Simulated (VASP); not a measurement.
# Cl (P6/mmm) in VASP: single point with PBE

Aim: the single point of Cl with PBE.

Program: VASP 6.6.1. These are calculated values, not measurements. Logs are shortened: lines on timing, memory, paths and dates and some standing lists are left out, and cuts for length are marked.

## Step 1: The cell of the first run

The structure is hexagonal, space group P6/mmm (No. 191). Conventional cell: a = 2.721 Å, b = 2.721 Å, c = 2.149 Å, α = 90.00°, β = 90.00°, γ = 120.00°. Cl (site symmetry 6/mmm) has 8 Cl at 2.15 to 2.72 Å within 2.8 Å.

## Step 2: Single point, PBE

Contents of INCAR:

```
SYSTEM = Cl
PREC = Accurate
ENCUT = 500
EDIFF = 1E-6
ISMEAR = -1
SIGMA = 0.1
LREAL = .False.
LASPH = .True.
NELM = 120
ALGO = Normal
ISIF = 2
LWAVE = .False.
LCHARG = .False.
GGA = PE
NBANDS = 10
GGA_COMPAT = .False.
```

Contents of KPOINTS:

```
regular mesh
0
Gamma
  17 17 16
  0 0 0
```

Contents of POSCAR:

```
Cl
1.0
    2.7214378411      0.0000000000      0.0000000000
   -1.3607189205      2.3568343052      0.0000000000
    0.0000000000      0.0000000000      2.1492710837
Cl
1
Direct
    0.0000000000      0.0000000000      0.0000000000
```

Potentials or basis: VASP PAW PBE potentials, release 64 (Cl).

On the command line:

```bash
> cat potpaw_PBE.64/Cl/POTCAR > POTCAR
> mpirun -np 1 vasp_std > vasp.out
```

OUTCAR:

```text
SYSTEM = Cl
   PREC = Accurate
   ENCUT = 500
   EDIFF = 1E-6
   ISMEAR = -1
   LREAL = .False.
   LASPH = .True.
   NELM = 120
   ISIF = 2
   GGA = PE

 ion  position               nearest neighbor table
   1  0.000  0.000  0.000-

  LATTYP: Found a hexagonal cell.
 ALAT       =     2.7214378411
 C/A-ratio  =     0.7897557134

  Lattice vectors:

 A1 = (   2.7214378411,   0.0000000000,   0.0000000000)
 A2 = (  -1.3607189205,   2.3568343052,   0.0000000000)
 A3 = (   0.0000000000,   0.0000000000,   2.1492710837)

Analysis of symmetry for initial positions (statically):
=====================================================================
 Subroutine PRICEL returns:
 Original cell was already a primitive cell.

 Routine SETGRP: Setting up the symmetry group for a
 hexagonal supercell.

 Subroutine GETGRP returns: Found 24 space group operations
 (whereof 24 operations were pure point group operations)
 out of a pool of 24 trial point group operations.

The static configuration has the point symmetry D_6h.

Analysis of symmetry for dynamics (positions and initial velocities):
=====================================================================
 Subroutine PRICEL returns:
 Original cell was already a primitive cell.

 Routine SETGRP: Setting up the symmetry group for a
 hexagonal supercell.

 Subroutine GETGRP returns: Found 24 space group operations
 (whereof 24 operations were pure point group operations)
 out of a pool of 24 trial point group operations.

The dynamic configuration has the point symmetry D_6h.

 Subroutine INISYM returns: Found 24 space group operations
 (whereof 24 operations are pure point group operations),
 and found     1 'primitive' translations

----------------------------------------------------------------------------------------

                                     Primitive cell

  volume of cell :      13.7854

  direct lattice vectors                    reciprocal lattice vectors
     2.721437841  0.000000000  0.000000000     0.367452817  0.212148983  0.000000000
    -1.360718921  2.356834305  0.000000000     0.000000000  0.424297965  0.000000000
     0.000000000  0.000000000  2.149271084     0.000000000  0.000000000  0.465274021

  length of vectors
     2.721437841  2.721437841  2.149271084     0.424297965  0.424297965  0.465274021

  position of ions in fractional coordinates (direct lattice)
     0.000000000  0.000000000  0.000000000

  ion indices of the primitive-cell ions
   primitive index   ion index
                 1           1

----------------------------------------------------------------------------------------

 KPOINTS: regular mesh

Automatic generation of k-mesh.
 Grid dimensions read from file:
 generate k-points for:   17   17   16

 Generating k-lattice:

  Cartesian coordinates                     Fractional coordinates (reciprocal lattice)
     0.021614872  0.012479352  0.000000000     0.058823529  0.000000000  0.000000000
     0.000000000  0.024958704  0.000000000     0.000000000  0.058823529  0.000000000
     0.000000000  0.000000000  0.029079626     0.000000000  0.000000000  0.062500000

  Length of vectors
     0.024958704  0.024958704  0.029079626

  Shift w.r.t. Gamma in fractional coordinates (k-lattice)
     0.000000000  0.000000000  0.000000000

 Subroutine IBZKPT returns following result:
 ===========================================

 Found    297 irreducible k-points:

 Following reciprocal coordinates:
            Coordinates               Weight
  0.000000  0.000000  0.000000      1.000000
  0.058824 -0.000000  0.000000      6.000000
  0.117647 -0.000000  0.000000      6.000000
  0.176471 -0.000000  0.000000      6.000000
  0.235294 -0.000000  0.000000      6.000000
  0.294118  0.000000  0.000000      6.000000
[... 16 lines left out ...]
  0.411765  0.117647  0.000000     12.000000
  0.176471  0.176471  0.000000      6.000000
 [... further k-points ...]
   k-points           NKPTS =    297   k-points in BZ     NKDIM =    297   number of bands    NBANDS=     10
   number of dos      NEDOS =    301   number of ions     NIONS =      1
   total plane-waves  NPLWV =   6400
   dimension x,y,z NGX =    20 NGY =   20 NGZ =   16
   dimension x,y,z NGXF=    40 NGYF=   40 NGZF=   32
   ions per type =               1
   NGX,Y,Z   is equivalent  to a cutoff of  12.22, 12.22, 12.38 a.u.
   NGXF,Y,Z  is equivalent  to a cutoff of  24.44, 24.44, 24.75 a.u.
 SYSTEM =  Cl
   PREC   = accura    normal or accurate (medium, high low for compatibility)
   ISTART =      0    job   : 0-new  1-cont  2-samecut
   ICHARG =      2    charge: 1-file 2-atom 10-const
   ISPIN  =      1    spin polarized calculation?
   LNONCOLLINEAR =      F non collinear calculations
   LSORBIT =      F    spin-orbit coupling
   LASPH  =      T    aspherical Exc in radial PAW
   ENCUT  =  500.0 eV  36.75 Ry    6.06 a.u.   4.96  4.96  3.92*2*pi/ulx,y,z
   NELM   =    120;   NELMIN=  2; NELMDL= -5     # of ELM steps
   EDIFF  = 0.1E-05   stopping-criterion for ELM
   LREAL  =      F    real-space projection
   EDIFFG = 0.1E-04   stopping-criterion for IOM
   NSW    =      0    number of steps for IOM
   IBRION =     -1    ionic relax: 0-MD 1-quasi-New 2-CG
   NFREE  =      0    steps in history (QN), initial steepest desc. (CG)
   ISIF   =      2    stress and relaxation
   ISYM   =      2    0-nonsym 1-usesym 2-fastsym
   POTIM  = 0.5000    time-step for ionic-motion
   TEBEG  =    0.0;   TEEND  =   0.0 temperature during run
   PSTRESS=    0.0 pullay stress
   NELECT =       7.0000    total number of electrons
   NUPDOWN=      -1.0000    fix difference up-down
   EMIN   =  10.00;   EMAX   =-10.00  energy-range for DOS
   EFERMI =   0.00;   METHOD = LEGACY
   ISMEAR =    -1;   SIGMA  =   0.10  broadening in eV -4-tet -1-fermi 0-gaus
   EFERMI_NEDOS =   21; number of points for ismear=-14 and -15
   IALGO  =     38    algorithm
   IMIX   =      4    mixing-type and parameters
     AMIX     =   0.40;   BMIX     =  1.00
     AMIX_MAG =   1.60;   BMIX_MAG =  1.00
  volume/ion in A,a.u.               =      13.79        93.03
  Fermi-wavevector in a.u.,A,eV,Ry     =   1.306075  2.468123 23.209235  1.705831
  Thomas-Fermi vector in A             =   2.436901
   LORBIT       =      0    0 simple, 1 ext, 2 COOP (PROOUT), +10 PAW based schemes
   GGA     = PE    functional components
   LHFCALC =     F    Hartree Fock is set to
   AEXX    =    0.0000 exact exchange contribution
   IVDW    =     0    specifies the selected vdW correction
   LEPSILON=     F    determine dielectric tensor
   LRPA    =     F    only Hartree local field effects (RPA)
 non-spin polarized calculation
  energy-cutoff  :      500.00
  volume of cell :       13.79
 maximum number of plane-waves:       360
 NGX is ok and might be reduce to    20

 number of electron       6.9999999 magnetization

 Free energy of the ion-electron system (eV)
  ---------------------------------------------------
  ext. energy  EPLUGINS =         0.00000000
  ---------------------------------------------------
  free energy    TOTEN  =        -0.46130097 eV

  energy without entropy =       -0.44278825  energy(sigma->0) =       -0.45204461

 E-fermi :   8.6167     XC(G=0): -11.5852

 val. band max:        8.5991842604   @ k =   0.4706  -0.0000   0.1875
 cond. band min:       8.6176169081   @ k =   0.2941   0.0000   0.3750
 fundamental gap:      0.0184326477
 Fermi energy:         8.6166562473

 k-point     1 :       0.0000    0.0000    0.0000
  band No.  band energies     occupation
      1     -12.0045      2.00000
      2       7.4455      1.99998
      3       7.4455      1.99998
      4      12.9202      0.00000
      5      15.7260      0.00000
      6      20.4107      0.00000
      7      20.4107      0.00000
      8      23.0232      0.00000
      9      28.0495      0.00000
     10      35.3780      0.00000

 k-point     2 :       0.0588   -0.0000    0.0000
  band No.  band energies     occupation
      1     -11.9432      2.00000
      2       7.0375      2.00000
      3       7.3607      1.99999
      4      12.9516      0.00000
      5      16.0749      0.00000
      6      20.0730      0.00000
      7      20.6524      0.00000
      8      23.1163      0.00000
      9      28.7297      0.00000
     10      35.0586      0.00000

 k-point     3 :       0.1176   -0.0000    0.0000
  band No.  band energies     occupation
      1     -11.7620      2.00000
      2       6.0112      2.00000
      3       7.1291      2.00000
      4      13.0427      0.00000
      5      16.7798      0.00000
      6      19.4897      0.00000
      7      21.3531      0.00000
      8      23.4104      0.00000
      9      30.4615      0.00000
     10      34.2327      0.00000

 k-point     4 :       0.1765   -0.0000    0.0000
  band No.  band energies     occupation
      1     -11.4698      2.00000
      2       4.6917      2.00000
      3       6.8053      2.00000
      4      13.1849      0.00000
      5      16.9140      0.00000
      6      19.6357      0.00000
      7      22.4527      0.00000
      8      23.9377      0.00000
      9      32.8101      0.00000
     10      33.1961      0.00000
[... 222 lines left out ...]
 k-point    22 :       0.3529    0.1176    0.0000
  band No.  band energies     occupation
      1      -9.6658      2.00000
      2       0.1038      2.00000
      3       4.5584      2.00000
      4      13.9231      0.00000
      5      16.2773      0.00000
      6      22.7850      0.00000
      7      26.1638      0.00000
      8      29.9729      0.00000
      9      31.2624      0.00000
     10      33.4824      0.00000

 k-point    23 :       0.4118    0.1176    0.0000
  band No.  band energies     occupation
      1      -9.4392      2.00000
      2      -0.3374      2.00000
      3       4.4139      2.00000
      4      13.9973      0.00000
      5      16.1087      0.00000
      6      23.2052      0.00000
      7      26.9800      0.00000
      8      29.7189      0.00000
      9      32.2057      0.00000
     10      33.3698      0.00000

 k-point    24 :       0.1765    0.1765    0.0000
  band No.  band energies     occupation
      1     -10.5345      2.00000
      2       2.1959      2.00000
      3       5.0073      2.00000
      4      13.5996      0.00000
      5      18.3842      0.00000
      6      19.4535      0.00000
      7      23.9049      0.00000
      8      28.1824      0.00000
      9      31.2985      0.00000
     10      33.8662      0.00000

 [... further k-points ...]

------------------------ aborting loop because EDIFF is reached ----------------------------------------

  FORCE on cell =-STRESS in cart. coord.  units (eV):
  Direction    XX          YY          ZZ          XY          YZ          ZX
  --------------------------------------------------------------------------------------
  -------------------------------------------------------------------------------------
  Total        4.8818786      4.8818786      4.7753523      0.0000000     -0.0000000      0.0000000
  in kB      567.3863594    567.3863594    555.0055606      0.0000000     -0.0000000      0.0000000
  external PRESSURE =     563.2594265 kB  Pullay stress =       0.0000000 kB

 VOLUME and BASIS-vectors are now :
 -----------------------------------------------------------------------------
  energy-cutoff  :      500.00
  volume of cell :       13.79
      direct lattice vectors                 reciprocal lattice vectors
     2.721437841  0.000000000  0.000000000     0.367452817  0.212148983  0.000000000
    -1.360718921  2.356834305  0.000000000     0.000000000  0.424297965  0.000000000
     0.000000000  0.000000000  2.149271084     0.000000000  0.000000000  0.465274021

 POSITION                                       TOTAL-FORCE (eV/Angst)
 -----------------------------------------------------------------------------------
      0.00000      0.00000      0.00000         0.000000      0.000000      0.000000
 -----------------------------------------------------------------------------------
    total drift:                               -0.000000      0.000000      0.000000

  FREE ENERGIE OF THE ION-ELECTRON SYSTEM (eV)
  ---------------------------------------------------
  free  energy   TOTEN  =        -0.4613009715 eV

  energy  without entropy=       -0.4427882517  energy(sigma->0) =       -0.45204461
```

Wall time 12 s (1 thread of Intel Xeon (Emerald Rapids), shared host); peak memory 0.14 GiB.

Results:

| Quantity | Value |
| --- | --- |
| Free energy | -0.4613 eV |
| Pressure | 56.3 GPa |
| Band gap on the k mesh | zero (an odd number of electrons rules out a gap without spin polarisation) |

Caveat: the cell stands under pressure; an odd number of electrons without spin polarisation forces a metal; a magnetic or distorted state may lie lower.
